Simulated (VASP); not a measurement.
# Cl (Fm-3m) in VASP: notebook

Runs on Cl. Level: PBE. Tasks: single point.

Program: VASP 6.6.1. These are calculated values, not measurements. Logs are shortened: lines on timing, memory, paths and dates and some standing lists are left out, and cuts for length are marked.

### Step 1. The cell of the first run

It takes space group Fm-3m (No. 225, cubic). Conventional cell: a = 4.101 Å, b = 4.101 Å, c = 4.101 Å, α = 90.00°, β = 90.00°, γ = 90.00°. Within 3.8 Å of Cl (site symmetry m-3m) lie 12 Cl at 2.90 Å.

### Step 2. Single point, PBE

The input, INCAR:

```
SYSTEM = Cl
PREC = Accurate
ENCUT = 500
EDIFF = 1E-6
ISMEAR = -1
SIGMA = 0.05
LREAL = .False.
LASPH = .True.
NELM = 120
ALGO = Normal
ISIF = 2
LWAVE = .False.
LCHARG = .True.
GGA = PE
LELF = .True.
LVHAR = .True.
NBANDS = 10
GGA_COMPAT = .False.
```

The input, KPOINTS:

```
regular mesh
0
Gamma
  16 16 16
  0 0 0
```

The input, POSCAR:

```
Cl
1.0
    0.0000000000      2.0505866996      2.0505866996
    2.0505866996      0.0000000000      2.0505866996
    2.0505866996      2.0505866996      0.0000000000
Cl
1
Direct
    0.0000000000      0.0000000000      0.0000000000
```

Potentials or basis: VASP PAW PBE potentials, release 64 (Cl).

Command:

```
$ cat potpaw_PBE.64/Cl/POTCAR > POTCAR
$ mpirun -np 1 vasp_std > vasp.out
```

OUTCAR:

```text
SYSTEM = Cl
   PREC = Accurate
   ENCUT = 500
   EDIFF = 1E-6
   ISMEAR = -1
   LREAL = .False.
   LASPH = .True.
   NELM = 120
   ISIF = 2
   GGA = PE

 ion  position               nearest neighbor table
   1  0.000  0.000  0.000-

  LATTYP: Found a face centered cubic cell.
 ALAT       =     4.1011733992

  Lattice vectors:

 A1 = (   0.0000000000,   2.0505866996,   2.0505866996)
 A2 = (   2.0505866996,   0.0000000000,   2.0505866996)
 A3 = (   2.0505866996,   2.0505866996,   0.0000000000)

Analysis of symmetry for initial positions (statically):
=====================================================================
 Subroutine PRICEL returns:
 Original cell was already a primitive cell.

 Routine SETGRP: Setting up the symmetry group for a
 face centered cubic supercell.

 Subroutine GETGRP returns: Found 48 space group operations
 (whereof 48 operations were pure point group operations)
 out of a pool of 48 trial point group operations.

The static configuration has the point symmetry O_h .

Analysis of symmetry for dynamics (positions and initial velocities):
=====================================================================
 Subroutine PRICEL returns:
 Original cell was already a primitive cell.

 Routine SETGRP: Setting up the symmetry group for a
 face centered cubic supercell.

 Subroutine GETGRP returns: Found 48 space group operations
 (whereof 48 operations were pure point group operations)
 out of a pool of 48 trial point group operations.

The dynamic configuration has the point symmetry O_h .

 Subroutine INISYM returns: Found 48 space group operations
 (whereof 48 operations are pure point group operations),
 and found     1 'primitive' translations

----------------------------------------------------------------------------------------

                                     Primitive cell

  volume of cell :      17.2450

  direct lattice vectors                    reciprocal lattice vectors
     0.000000000  2.050586700  2.050586700    -0.243832655  0.243832655  0.243832655
     2.050586700  0.000000000  2.050586700     0.243832655 -0.243832655  0.243832655
     2.050586700  2.050586700  0.000000000     0.243832655  0.243832655 -0.243832655

  length of vectors
     2.899967521  2.899967521  2.899967521     0.422330548  0.422330548  0.422330548

  position of ions in fractional coordinates (direct lattice)
     0.000000000  0.000000000  0.000000000

  ion indices of the primitive-cell ions
   primitive index   ion index
                 1           1

----------------------------------------------------------------------------------------

 KPOINTS: regular mesh

Automatic generation of k-mesh.
 Grid dimensions read from file:
 generate k-points for:   16   16   16

 Generating k-lattice:

  Cartesian coordinates                     Fractional coordinates (reciprocal lattice)
    -0.015239541  0.015239541  0.015239541     0.062500000  0.000000000  0.000000000
     0.015239541 -0.015239541  0.015239541     0.000000000  0.062500000  0.000000000
     0.015239541  0.015239541 -0.015239541     0.000000000  0.000000000  0.062500000

  Length of vectors
     0.026395659  0.026395659  0.026395659

  Shift w.r.t. Gamma in fractional coordinates (k-lattice)
     0.000000000  0.000000000  0.000000000

 Subroutine IBZKPT returns following result:
 ===========================================

 Found    145 irreducible k-points:

 Following reciprocal coordinates:
            Coordinates               Weight
  0.000000  0.000000  0.000000      1.000000
  0.062500  0.000000  0.000000      8.000000
  0.125000  0.000000  0.000000      8.000000
  0.187500  0.000000  0.000000      8.000000
  0.250000  0.000000  0.000000      8.000000
  0.312500  0.000000  0.000000      8.000000
[... 16 lines left out ...]
 -0.125000  0.062500  0.000000     24.000000
 -0.062500  0.062500  0.000000     12.000000
 [... further k-points ...]
   k-points           NKPTS =    145   k-points in BZ     NKDIM =    145   number of bands    NBANDS=     10
   number of dos      NEDOS =    301   number of ions     NIONS =      1
   total plane-waves  NPLWV =  13824
   dimension x,y,z NGX =    24 NGY =   24 NGZ =   24
   dimension x,y,z NGXF=    48 NGYF=   48 NGZF=   48
   ions per type =               1
   NGX,Y,Z   is equivalent  to a cutoff of  13.76, 13.76, 13.76 a.u.
   NGXF,Y,Z  is equivalent  to a cutoff of  27.52, 27.52, 27.52 a.u.
 SYSTEM =  Cl
   PREC   = accura    normal or accurate (medium, high low for compatibility)
   ISTART =      0    job   : 0-new  1-cont  2-samecut
   ICHARG =      2    charge: 1-file 2-atom 10-const
   ISPIN  =      1    spin polarized calculation?
   LNONCOLLINEAR =      F non collinear calculations
   LSORBIT =      F    spin-orbit coupling
   LASPH  =      T    aspherical Exc in radial PAW
   ENCUT  =  500.0 eV  36.75 Ry    6.06 a.u.   5.29  5.29  5.29*2*pi/ulx,y,z
   NELM   =    120;   NELMIN=  2; NELMDL= -5     # of ELM steps
   EDIFF  = 0.1E-05   stopping-criterion for ELM
   LREAL  =      F    real-space projection
   EDIFFG = 0.1E-04   stopping-criterion for IOM
   NSW    =      0    number of steps for IOM
   IBRION =     -1    ionic relax: 0-MD 1-quasi-New 2-CG
   NFREE  =      0    steps in history (QN), initial steepest desc. (CG)
   ISIF   =      2    stress and relaxation
   ISYM   =      2    0-nonsym 1-usesym 2-fastsym
   POTIM  = 0.5000    time-step for ionic-motion
   TEBEG  =    0.0;   TEEND  =   0.0 temperature during run
   PSTRESS=    0.0 pullay stress
   NELECT =       7.0000    total number of electrons
   NUPDOWN=      -1.0000    fix difference up-down
   EMIN   =  10.00;   EMAX   =-10.00  energy-range for DOS
   EFERMI =   0.00;   METHOD = LEGACY
   ISMEAR =    -1;   SIGMA  =   0.05  broadening in eV -4-tet -1-fermi 0-gaus
   EFERMI_NEDOS =   21; number of points for ismear=-14 and -15
   IALGO  =     38    algorithm
   IMIX   =      4    mixing-type and parameters
     AMIX     =   0.40;   BMIX     =  1.00
     AMIX_MAG =   1.60;   BMIX_MAG =  1.00
  volume/ion in A,a.u.               =      17.25       116.38
  Fermi-wavevector in a.u.,A,eV,Ry     =   1.212140  2.290612 19.990807  1.469283
  Thomas-Fermi vector in A             =   2.347633
   LORBIT       =      0    0 simple, 1 ext, 2 COOP (PROOUT), +10 PAW based schemes
   GGA     = PE    functional components
   LHFCALC =     F    Hartree Fock is set to
   AEXX    =    0.0000 exact exchange contribution
   IVDW    =     0    specifies the selected vdW correction
   LEPSILON=     F    determine dielectric tensor
   LRPA    =     F    only Hartree local field effects (RPA)
 non-spin polarized calculation
  energy-cutoff  :      500.00
  volume of cell :       17.25
 maximum number of plane-waves:       452
 NGX is ok and might be reduce to    24

 number of electron       6.9999999 magnetization

 Free energy of the ion-electron system (eV)
  ---------------------------------------------------
  ext. energy  EPLUGINS =         0.00000000
  ---------------------------------------------------
  free energy    TOTEN  =        -0.81678143 eV

  energy without entropy =       -0.80571397  energy(sigma->0) =       -0.81124770

 E-fermi :   4.3572     XC(G=0): -10.6029

 val. band max:        4.3491936981   @ k =   0.3750   0.1250   0.0000
 cond. band min:       4.3633416661   @ k =  -0.4375   0.0625   0.0000
 fundamental gap:      0.0141479680
 Fermi energy:         4.3571690342

 k-point     1 :       0.0000    0.0000    0.0000
  band No.  band energies     occupation
      1     -12.5339      2.00000
      2       5.5103      0.00000
      3       5.5103      0.00000
      4       5.5103      0.00000
      5      16.0061      0.00000
      6      18.3293      0.00000
      7      18.3293      0.00000
      8      18.3293      0.00000
      9      22.9877      0.00000
     10      22.9877      0.00000

 k-point     2 :       0.0625    0.0000    0.0000
  band No.  band energies     occupation
      1     -12.4648      2.00000
      2       5.1602      0.00000
      3       5.4724      0.00000
      4       5.4724      0.00000
      5      16.2548      0.00000
      6      18.1337      0.00000
      7      18.4493      0.00000
      8      18.4493      0.00000
      9      22.7603      0.00000
     10      22.7603      0.00000

 k-point     3 :       0.1250    0.0000    0.0000
  band No.  band energies     occupation
      1     -12.2609      2.00000
      2       4.2398      1.82538
      3       5.3682      0.00000
      4       5.3682      0.00000
      5      16.5428      0.00000
      6      18.0882      0.00000
      7      18.7393      0.00000
      8      18.7393      0.00000
      9      22.3018      0.00000
     10      22.3018      0.00000

 k-point     4 :       0.1875    0.0000    0.0000
  band No.  band energies     occupation
      1     -11.9332      2.00000
      2       3.0008      2.00000
      3       5.2206      0.00000
      4       5.2206      0.00000
      5      16.1456      0.00000
      6      18.9473      0.00000
      7      18.9473      0.00000
      8      18.9791      0.00000
      9      22.1054      0.00000
     10      22.1054      0.00000
[... 222 lines left out ...]
 k-point    22 :      -0.1875    0.0625    0.0000
  band No.  band energies     occupation
      1     -11.7428      2.00000
      2       2.5350      2.00000
      3       4.7706      0.00051
      4       5.2912      0.00000
      5      16.1953      0.00000
      6      18.6314      0.00000
      7      19.0081      0.00000
      8      19.3105      0.00000
      9      21.2941      0.00000
     10      23.2827      0.00000

 k-point    23 :      -0.1250    0.0625    0.0000
  band No.  band energies     occupation
      1     -12.1053      2.00000
      2       3.7692      1.99998
      3       4.9921      0.00001
      4       5.4204      0.00000
      5      16.7401      0.00000
      6      17.8089      0.00000
      7      18.8660      0.00000
      8      19.1928      0.00000
      9      21.4394      0.00000
     10      22.8130      0.00000

 k-point    24 :      -0.0625    0.0625    0.0000
  band No.  band energies     occupation
      1     -12.3508      2.00000
      2       4.7182      0.00146
      3       5.2413      0.00000
      4       5.4863      0.00000
      5      16.6045      0.00000
      6      17.7706      0.00000
      7      18.5663      0.00000
      8      18.8282      0.00000
      9      22.0969      0.00000
     10      22.8274      0.00000

 [... further k-points ...]

------------------------ aborting loop because EDIFF is reached ----------------------------------------

  FORCE on cell =-STRESS in cart. coord.  units (eV):
  Direction    XX          YY          ZZ          XY          YZ          ZX
  --------------------------------------------------------------------------------------
  -------------------------------------------------------------------------------------
  Total        1.1626996      1.1626996      1.1626996      0.0000000      0.0000000     -0.0000000
  in kB      108.0223683    108.0223683    108.0223683      0.0000000      0.0000000     -0.0000000
  external PRESSURE =     108.0223683 kB  Pullay stress =       0.0000000 kB

 VOLUME and BASIS-vectors are now :
 -----------------------------------------------------------------------------
  energy-cutoff  :      500.00
  volume of cell :       17.25
      direct lattice vectors                 reciprocal lattice vectors
     0.000000000  2.050586700  2.050586700    -0.243832655  0.243832655  0.243832655
     2.050586700  0.000000000  2.050586700     0.243832655 -0.243832655  0.243832655
     2.050586700  2.050586700  0.000000000     0.243832655  0.243832655 -0.243832655

 POSITION                                       TOTAL-FORCE (eV/Angst)
 -----------------------------------------------------------------------------------
      0.00000      0.00000      0.00000         0.000000      0.000000      0.000000
 -----------------------------------------------------------------------------------
    total drift:                                0.000000      0.000000      0.000000

  FREE ENERGIE OF THE ION-ELECTRON SYSTEM (eV)
  ---------------------------------------------------
  free  energy   TOTEN  =        -0.8167814305 eV

  energy  without entropy=       -0.8057139684  energy(sigma->0) =       -0.81124770
```

Run time: 12 s. Hardware: 1 thread of Intel Xeon (Emerald Rapids), shared host; peak memory 0.14 GiB.

Results:

- Free energy: -0.8168 eV
- Pressure: 10.8 GPa
- Band gap on the k mesh: zero (an odd number of electrons rules out a gap without spin polarisation)

Caveat: the cell stands under pressure; an odd number of electrons without spin polarisation forces a metal; a magnetic or distorted state may lie lower.

### Step 3. Single point, PBE (17.15 Å³/atom)

This run uses another cell than the first one, of 17.15 Å³/atom.

The input, INCAR:

```
ALGO = Normal ; EDIFF = 1E-6
ENCUT = 500 ; GGA = PE
GGA_COMPAT = False ; ISIF = 2
ISMEAR = -1 ; LASPH = True
LCHARG = False ; LREAL = False
LWAVE = False ; NBANDS = 10
NELM = 120 ; PREC = Accurate
SIGMA = 0.05
```

The input, KPOINTS:

```
k-points
0
Gamma
  16 16 16
```

The input, POSCAR:

```
Cl
1.0
    0.0000000000      2.0468363816      2.0468363816
    2.0468363816      0.0000000000      2.0468363816
    2.0468363816      2.0468363816      0.0000000000
Cl
1
Direct
    0.0000000000      0.0000000000      0.0000000000
```

Potentials or basis: VASP PAW PBE potentials, release 64 (Cl).

Command:

```
$ cat potpaw_PBE.64/Cl/POTCAR > POTCAR
$ mpirun -np 1 vasp_std > vasp.out
```

Wall time 10 s (1 thread of Intel Xeon Platinum 8259CL at 2.50GHz (Skylake/Cascade Lake), shared host); peak memory 0.14 GiB.

It converged, with:

| Property | Result |
| --- | --- |
| Free energy | -0.8102 eV |
| Pressure | 11.2 GPa |
| Band gap on the k mesh | zero (an odd number of electrons rules out a gap without spin polarisation) |

Levels at points of the mesh, in eV from the Fermi level:
| k point | band 1 | band 2 | band 3 | band 4 | band 5 | band 6 | band 7 | band 8 | band 9 |
| --- | --- | --- | --- | --- | --- | --- | --- | --- | --- |
| (0.00, 0.00, 0.00) | -16.94 | 1.16 | 1.16 | 1.16 | 11.70 | 13.97 | 13.97 | 13.97 | 18.65 |
| (0.50, 0.00, 0.00) | -14.38 | -6.16 | 0.33 | 0.33 | 10.05 | 13.28 | 13.28 | 18.13 | 22.37 |
| (0.50, 0.50, 0.00) | -13.47 | -5.45 | -1.43 | -1.43 | 7.27 | 8.36 | 22.46 | 23.06 | 23.66 |

Caveat: the cell stands under pressure; an odd number of electrons without spin polarisation forces a metal; a magnetic or distorted state may lie lower.
